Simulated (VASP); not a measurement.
# B2C (P4/mmm) in VASP: relaxation of cell and atoms with PBE

Aim: the relaxation of cell and atoms of B2C with PBE.

Program: VASP 6.6.1. These are calculated values, not measurements. Logs are shortened: lines on timing, memory, paths and dates and some standing lists are left out, and cuts for length are marked.

## 1. The cell of the first run

Symmetry: P4/mmm, No. 123, tetragonal system. Conventional cell: a = 3.714 Å, b = 3.714 Å, c = 4.101 Å, α = 90.00°, β = 90.00°, γ = 90.00°. B (site symmetry m2m) has 1 C at 1.03 Å and 2 B at 1.16 Å within 1.4 Å. Within 1.4 Å of C (site symmetry mmm) lie 2 B at 1.03 Å.

The cell was generated, and may not be a known phase.

## 2. Relaxation of cell and atoms, PBE

Contents of INCAR:

```
SYSTEM = B2C
PREC = Accurate ; ENCUT = 600
EDIFF = 1E-7 ; ISMEAR = 0
SIGMA = 0.2 ; LREAL = .FALSE.
LASPH = .TRUE. ; NELM = 120
ALGO = Normal ; ISIF = 3
LWAVE = .FALSE. ; LCHARG = .FALSE.
GGA = PE ; IBRION = 2
NSW = 36 ; EDIFFG = -0.08
GGA_COMPAT = .FALSE. ; NELMIN = 4
```

Contents of KPOINTS:

```
regular mesh
0
G
  4 4 4
  0 0 0
```

Contents of POSCAR:

```
B2C
1.0
    3.7135302700      0.0000000000      0.0000000000
    0.0000000000      3.7135302700      0.0000000000
    0.0000000000      0.0000000000      4.1007029900
B C
4 2
Direct
    0.2215295000      0.0000000000      0.5000000000
    0.7784705000      0.0000000000      0.5000000000
    0.0000000000      0.2215295000      0.5000000000
    0.0000000000      0.7784705000      0.5000000000
    0.0000000000      0.5000000000      0.5000000000
    0.5000000000      0.0000000000      0.5000000000
```

Potentials or basis: VASP PAW PBE potentials, release 64 (B, C).

On the command line:

```sh
> cat potpaw_PBE.64/B/POTCAR potpaw_PBE.64/C/POTCAR > POTCAR
> mpirun -np 1 vasp_std > vasp.out
```

OUTCAR:

```text
SYSTEM = B2C
   PREC = Accurate
   ENCUT = 600
   EDIFF = 1E-7
   ISMEAR = 0
   LREAL = .FALSE.
   LASPH = .TRUE.
   NELM = 120
   ISIF = 3
   GGA = PE
   IBRION = 2
   NSW = 36
   EDIFFG = -0.08
   NELMIN = 4

 ion  position               nearest neighbor table
   1  0.222  0.000  0.500-   6 1.03   4 1.16   3 1.16   2 1.65   5 2.03   5 2.03   2 2.07
   2  0.778  0.000  0.500-   6 1.03   4 1.16   3 1.16   1 1.65   5 2.03   5 2.03   1 2.07
   3  0.000  0.222  0.500-   5 1.03   2 1.16   1 1.16   4 1.65   6 2.03   6 2.03   4 2.07
   4  0.000  0.778  0.500-   5 1.03   2 1.16   1 1.16   3 1.65   6 2.03   6 2.03   3 2.07
   5  0.000  0.500  0.500-   3 1.03   4 1.03   1 2.03   2 2.03   1 2.03   2 2.03
   6  0.500  0.000  0.500-   1 1.03   2 1.03   3 2.03   4 2.03   3 2.03   4 2.03

 -----------------------------------------------------------------------------
|                                                                             |
|           W    W    AA    RRRRR   N    N  II  N    N   GGGG   !!!           |
|           W    W   A  A   R    R  NN   N  II  NN   N  G    G  !!!           |
|           W    W  A    A  R    R  N N  N  II  N N  N  G       !!!           |
|           W WW W  AAAAAA  RRRRR   N  N N  II  N  N N  G  GGG   !            |
|           WW  WW  A    A  R   R   N   NN  II  N   NN  G    G                |
|           W    W  A    A  R    R  N    N  II  N    N   GGGG   !!!           |
|                                                                             |
|     The distance between some ions is very small. Please check the          |
|     nearest-neighbor list in the OUTCAR file.                               |
|     I HOPE YOU KNOW WHAT YOU ARE DOING!                                     |
|                                                                             |
 -----------------------------------------------------------------------------

  LATTYP: Found a simple tetragonal cell.
 ALAT       =     3.7135302700
 C/A-ratio  =     1.1042600146

  Lattice vectors:

 A1 = (   3.7135302700,   0.0000000000,   0.0000000000)
 A2 = (   0.0000000000,   3.7135302700,   0.0000000000)
 A3 = (   0.0000000000,   0.0000000000,   4.1007029900)

Analysis of symmetry for initial positions (statically):
=====================================================================
 Subroutine PRICEL returns:
 Original cell was already a primitive cell.

 Routine SETGRP: Setting up the symmetry group for a
 simple tetragonal supercell.

 Subroutine GETGRP returns: Found 16 space group operations
 (whereof 16 operations were pure point group operations)
 out of a pool of 16 trial point group operations.

The static configuration has the point symmetry D_4h.

Analysis of symmetry for dynamics (positions and initial velocities):
=====================================================================
 Subroutine PRICEL returns:
 Original cell was already a primitive cell.

 Routine SETGRP: Setting up the symmetry group for a
 simple tetragonal supercell.

 Subroutine GETGRP returns: Found 16 space group operations
 (whereof 16 operations were pure point group operations)
 out of a pool of 16 trial point group operations.

The dynamic configuration has the point symmetry D_4h.

 Subroutine INISYM returns: Found 16 space group operations
 (whereof 16 operations are pure point group operations),
 and found     1 'primitive' translations

----------------------------------------------------------------------------------------

                                     Primitive cell

  volume of cell :      56.5500

  direct lattice vectors                    reciprocal lattice vectors
     3.713530270  0.000000000  0.000000000     0.269285539  0.000000000  0.000000000
     0.000000000  3.713530270  0.000000000     0.000000000  0.269285539  0.000000000
     0.000000000  0.000000000  4.100702990     0.000000000  0.000000000  0.243860626

  length of vectors
     3.713530270  3.713530270  4.100702990     0.269285539  0.269285539  0.243860626

  position of ions in fractional coordinates (direct lattice)
     0.221529500  0.000000000  0.500000000
     0.778470500  0.000000000  0.500000000
     0.000000000  0.221529500  0.500000000
     0.000000000  0.778470500  0.500000000
     0.000000000  0.500000000  0.500000000
     0.500000000  0.000000000  0.500000000

  ion indices of the primitive-cell ions
   primitive index   ion index
                 1           1
                 2           2
                 3           3
                 4           4
                 5           5
                 6           6

----------------------------------------------------------------------------------------

 KPOINTS: regular mesh

Automatic generation of k-mesh.
 Grid dimensions read from file:
 generate k-points for:    4    4    4

 Generating k-lattice:

  Cartesian coordinates                     Fractional coordinates (reciprocal lattice)
     0.067321385  0.000000000  0.000000000     0.250000000  0.000000000  0.000000000
     0.000000000  0.067321385  0.000000000     0.000000000  0.250000000  0.000000000
     0.000000000  0.000000000  0.060965157     0.000000000  0.000000000  0.250000000

  Length of vectors
     0.067321385  0.067321385  0.060965157

  Shift w.r.t. Gamma in fractional coordinates (k-lattice)
     0.000000000  0.000000000  0.000000000

 Subroutine IBZKPT returns following result:
 ===========================================

 Found     18 irreducible k-points:

 Following reciprocal coordinates:
            Coordinates               Weight
  0.000000  0.000000  0.000000      1.000000
  0.250000  0.000000  0.000000      4.000000
  0.500000  0.000000  0.000000      2.000000
  0.250000  0.250000  0.000000      4.000000
  0.500000  0.250000  0.000000      4.000000
  0.500000  0.500000  0.000000      1.000000
[... 10 lines left out ...]
  0.500000  0.250000  0.500000      4.000000
  0.500000  0.500000  0.500000      1.000000
   k-points           NKPTS =     18   k-points in BZ     NKDIM =     18   number of bands    NBANDS=     14
   number of dos      NEDOS =    301   number of ions     NIONS =      6
   total plane-waves  NPLWV =  32400
   dimension x,y,z NGX =    30 NGY =   30 NGZ =   36
   dimension x,y,z NGXF=    60 NGYF=   60 NGZF=   72
   ions per type =               4   2
   NGX,Y,Z   is equivalent  to a cutoff of  13.43, 13.43, 14.59 a.u.
   NGXF,Y,Z  is equivalent  to a cutoff of  26.86, 26.86, 29.19 a.u.
 SYSTEM =  B2C
   PREC   = accura    normal or accurate (medium, high low for compatibility)
   ISTART =      0    job   : 0-new  1-cont  2-samecut
   ICHARG =      2    charge: 1-file 2-atom 10-const
   ISPIN  =      1    spin polarized calculation?
   LNONCOLLINEAR =      F non collinear calculations
   LSORBIT =      F    spin-orbit coupling
   LASPH  =      T    aspherical Exc in radial PAW
   ENCUT  =  600.0 eV  44.10 Ry    6.64 a.u.   7.42  7.42  8.19*2*pi/ulx,y,z
   NELM   =    120;   NELMIN=  4; NELMDL= -5     # of ELM steps
   EDIFF  = 0.1E-06   stopping-criterion for ELM
   LREAL  =      F    real-space projection
   EDIFFG = -.8E-01   stopping-criterion for IOM
   NSW    =     36    number of steps for IOM
   IBRION =      2    ionic relax: 0-MD 1-quasi-New 2-CG
   NFREE  =      1    steps in history (QN), initial steepest desc. (CG)
   ISIF   =      3    stress and relaxation
   ISYM   =      2    0-nonsym 1-usesym 2-fastsym
   POTIM  = 0.5000    time-step for ionic-motion
   TEBEG  =    0.0;   TEEND  =   0.0 temperature during run
   PSTRESS=    0.0 pullay stress
   NELECT =      20.0000    total number of electrons
   NUPDOWN=      -1.0000    fix difference up-down
   EMIN   =  10.00;   EMAX   =-10.00  energy-range for DOS
   EFERMI =   0.00;   METHOD = LEGACY
   ISMEAR =     0;   SIGMA  =   0.20  broadening in eV -4-tet -1-fermi 0-gaus
   EFERMI_NEDOS =   21; number of points for ismear=-14 and -15
   IALGO  =     38    algorithm
   IMIX   =      4    mixing-type and parameters
     AMIX     =   0.40;   BMIX     =  1.00
     AMIX_MAG =   1.60;   BMIX_MAG =  1.00
  volume/ion in A,a.u.               =       9.42        63.60
  Fermi-wavevector in a.u.,A,eV,Ry     =   1.157730  2.187793 18.236426  1.340340
  Thomas-Fermi vector in A             =   2.294339
   LORBIT       =      0    0 simple, 1 ext, 2 COOP (PROOUT), +10 PAW based schemes
   GGA     = PE    functional components
   LHFCALC =     F    Hartree Fock is set to
   AEXX    =    0.0000 exact exchange contribution
   IVDW    =     0    specifies the selected vdW correction
   LEPSILON=     F    determine dielectric tensor
   LRPA    =     F    only Hartree local field effects (RPA)
 conjugate gradient relaxation of ions
 non-spin polarized calculation
 Gauss-broadening in eV      SIGMA  =   0.20
  energy-cutoff  :      600.00
  volume of cell :       56.55
 maximum number of plane-waves:      1905
 NGX is ok and might be reduce to    30

--------------------------------------- Ionic step        1  -------------------------------------------

 number of electron      20.0000003 magnetization

 Free energy of the ion-electron system (eV)
  ---------------------------------------------------
  ext. energy  EPLUGINS =         0.00000000
  ---------------------------------------------------
  free energy    TOTEN  =         7.75853739 eV

  energy without entropy =        7.79638906  energy(sigma->0) =        7.77746322

 E-fermi :   1.2777     XC(G=0):  -8.4876

 val. band max:        1.2097718685   @ k =   0.2500   0.2500   0.2500
 cond. band min:       1.3145098099   @ k =   0.5000   0.5000   0.0000
 fundamental gap:      0.1047379414
 Fermi energy:         1.2776652368

 k-point     1 :       0.0000    0.0000    0.0000
  band No.  band energies     occupation
      1     -14.3203      2.00000
      2     -11.4193      2.00000
      3      -8.7653      2.00000
      4      -7.2164      2.00000
      5      -7.2164      2.00000
      6      -6.5726      2.00000
      7      -1.5816      2.00000
      8      -1.0472      2.00000
      9      -1.0472      2.00000
     10       0.6072      2.00000
     11       5.9164      0.00000
     12       6.0702      0.00000
     13       6.0702      0.00000
     14       7.0855      0.00000
[... 400 lines left out ...]
  FREE ENERGIE OF THE ION-ELECTRON SYSTEM (eV)
  ---------------------------------------------------
  free  energy   TOTEN  =       -13.2717612405 eV

  energy  without entropy=      -13.1297096803  energy(sigma->0) =      -13.20073546

[... ionic steps 4 to 18 ...]

--------------------------------------- Ionic step       19  -------------------------------------------

 number of electron      20.0000002 magnetization

------------------------ aborting loop because EDIFF is reached ----------------------------------------
[... 75 lines left out ...]
--------------------------------------- Ionic step       21  -------------------------------------------

 number of electron      20.0000000 magnetization

 Free energy of the ion-electron system (eV)
  ---------------------------------------------------
  ext. energy  EPLUGINS =         0.00000000
  ---------------------------------------------------
  free energy    TOTEN  =       -38.39011833 eV

  energy without entropy =      -38.37542935  energy(sigma->0) =      -38.38277384

 E-fermi :  -1.9697     XC(G=0):  -6.8467

 val. band max:       -2.0505697096   @ k =   0.2500   0.0000   0.0000
 cond. band min:      -1.7606359007   @ k =   0.0000   0.0000   0.0000
 fundamental gap:      0.2899338089
 Fermi energy:        -1.9697248547

 k-point     1 :       0.0000    0.0000    0.0000
  band No.  band energies     occupation
      1     -13.5355      2.00000
      2     -12.2762      2.00000
      3      -9.6883      2.00000
      4      -8.4405      2.00000
      5      -8.4405      2.00000
      6      -3.9101      2.00000
      7      -3.6609      2.00000
      8      -3.6609      2.00000
      9      -2.3363      1.99046
     10      -1.7606      0.13928
     11       0.3674      0.00000
     12       0.3674      0.00000
     13       2.4103      0.00000
     14       2.6866      0.00000
[... 320 lines left out ...]
  FREE ENERGIE OF THE ION-ELECTRON SYSTEM (eV)
  ---------------------------------------------------
  free  energy   TOTEN  =       -38.3901183321 eV

  energy  without entropy=      -38.3754293500  energy(sigma->0) =      -38.38277384

 reached required accuracy - stopping structural energy minimisation
```

It took 6.3 min on 1 thread of Intel Xeon 8481C, shared host; peak memory 0.18 GiB.

Results:

| Item | Value |
| --- | --- |
| Free energy | -38.3901 eV |
| Relaxed volume | 18.73 Å³/atom |
| Relaxed cell | a = 5.237 Å, b = 5.237 Å, c = 4.096 Å, α = 90.00°, β = 90.00°, γ = 90.00° |
| Space group after relaxing (to 0.1 Å) | P4/mmm (No. 123) |
| Pressure after relaxing | 0.0 GPa |
| Band gap on the k mesh | zero (bands 10 and 11 overlap by 1.12 eV) |

Final structure:
```
CELL_PARAMETERS angstrom
5.23739 0.00000 0.00000
0.00000 5.23739 0.00000
0.00000 0.00000 4.09607
ATOMIC_POSITIONS crystal
B 0.23034 0.00000 0.50000
B 0.76966 0.00000 0.50000
B 0.00000 0.23034 0.50000
B 0.00000 0.76966 0.50000
C 0.00000 0.50000 0.50000
C 0.50000 0.00000 0.50000
```

Caveat: the k points lie up to 0.38 Å⁻¹ apart in the final cell, too coarse for converged energies and pressures of a metal; the volume moved by over 15 % at a fixed basis, so the end points are rough; this functional lacks dispersion, which binds layers or chains, so the pressure and a relaxed spacing across them are unreliable.

The gap in the log of VASP goes by the Fermi energy; the results here count the filled bands.